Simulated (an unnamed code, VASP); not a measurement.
## Al4Cl in VASP and in the unnamed code

INCAR

```
PREC     = Accurate       # precision mode
ENCUT    = 600            # plane-wave cutoff, eV
EDIFF    = 1E-6           # SCF threshold, eV
ISMEAR   = 0              # smearing method
SIGMA    = 0.1            # smearing width, eV
LREAL    = F              # projectors in reciprocal space
LASPH    = T              # aspherical terms in the spheres
NELM     = 100            # most SCF steps
ALGO     = Normal         # electronic algorithm
ISIF     = 3              # what is computed and relaxed
LWAVE    = F              # write WAVECAR
LCHARG   = F              # write CHGCAR
GGA      = PE             # functional
IBRION   = 2              # ionic algorithm
NSW      = 90             # ionic steps
EDIFFG   = -0.04          # ionic threshold
```

File KPOINTS:

```
Automatic mesh
0
Gamma
  4 4 4
```

The input POSCAR:

```
Al4Cl
1.0
   -2.9560961900      2.9560961900      2.9560961900
    2.9560961900     -2.9560961900      2.9560961900
    2.9560961900      2.9560961900     -2.9560961900
Al Cl
4 1
Direct
    0.5000000000      0.5000000000      0.5000000000
    0.0000000000      0.0000000000      0.5000000000
    0.0000000000      0.5000000000      0.0000000000
    0.5000000000      0.0000000000      0.0000000000
    0.0000000000      0.0000000000      0.0000000000
```

Input for the unnamed code:

```yaml
crystal:
  lattice:
    - [-2.95609619, 2.95609619, 2.95609619]
    - [2.95609619, -2.95609619, 2.95609619]
    - [2.95609619, 2.95609619, -2.95609619]
  atoms:
    - { symbol: Al, position: [0.5, 0.5, 0.5] }
    - { symbol: Al, position: [0.0, 0.0, 0.5] }
    - { symbol: Al, position: [0.0, 0.5, 0.0] }
    - { symbol: Al, position: [0.5, 0.0, 0.0] }
    - { symbol: Cl, position: [0.0, 0.0, 0.0] }
basis:
  ecutwfc: 420
kpoints:
  mp_grid: { grid: [4, 4, 4] }
hamiltonian:
  xc: pbe
scf:
  occupations: { method: gaussian, width: 0.1 }
  lower_state_search: "off"
output:
  forces: true
  stress: true
  eigenvalues: true
relax:
  adjacent_minimum: "off"
  f_tol: 0.04
  max_steps: 70
  cell: { stress_tol: 0.4 }
```

Alike in both runs: task relaxation of cell and atoms; functional PBE; k mesh 4 × 4 × 4; occupations gaussian, width 0.1 eV; no spin polarisation.

```csv
,VASP,unnamed code
version,VASP 6.6.1,unnamed code
potentials or method,"VASP PAW PBE potentials, release 64 (Al, Cl), cutoff 600 eV","scalar-relativistic, plane waves, PAW"
valence electrons in the cell,19,19
```

```csv
,VASP,unnamed code,unnamed code less VASP
"gap on the k mesh at the Fermi level, each at its own relaxed structure (eV)",none,none,-
relaxed volume (Å³/atom),24.26,24.28,+0.016
relaxed cell length with the largest relative difference (Å),5.401,5.403,+0.0012
```

A gap of «none» marks a metal or a gap that the smearing closes.

The k mesh is coarse, so the values compare programs but aren't converged. Noted on VASP's run: the volume moved by over 15 %.

Cost of the runs:

|  | VASP | unnamed code |
| --- | --- | --- |
| wall time | not given | 14 s |
| run on | 1 core | 1 thread |
| processor | Intel Xeon 6975P-C | Intel Xeon at 2.5 GHz (Skylake/Cascade Lake) |
| launch command | `mpirun -np 1 vasp_std > vasp.out` | `dft run input.yaml --threads 1 --pin off --max-ram 2560MiB --backend cpu --events-out ev --progress --plain --runs-dir out` |

Each time is that of a single run on a host shared with other jobs, which can slow it. The unnamed code's time covers its whole relaxation, of 5 steps. The unnamed code was a development build.
